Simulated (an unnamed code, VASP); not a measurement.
## C in VASP and in the unnamed code

```
C
1.0
     0.00000    1.72990    1.83690
     1.72990    0.00000    1.83690
     1.72990    1.72990    0.00000
C
2
Direct
  0.50000 0.50000 0.50000
  0.75000 0.75000 0.75000
```

Change from the starting cell: strain -0.030 along x and y, +0.030 along z, atoms carried along.

Alike in both runs: task single point; functional r2SCAN; k mesh 12 × 12 × 12; occupations gaussian, width 0.05 eV; no spin polarisation.

```csv
,VASP,unnamed code
version,VASP 6.6.1,unnamed code
potentials or method,"VASP PAW PBE potentials, release 64 (C_h)","scalar-relativistic, plane waves, PAW"
plane-wave cutoff (eV),1430,500
valence electrons in the cell,8,8
```

```csv
,VASP,unnamed code,unnamed code less VASP
gap on the k mesh at the Fermi level (eV),3.64,3.64,-0.002
least direct gap on the mesh (eV),5.39,5.39,+0.002
pressure (GPa),11.7,12.4,+0.66
"traceless stress, the component that is largest in VASP (GPa)",-43.45,-43.36,+0.098
```

VASP's potentials were made for PBE, not for r2SCAN.
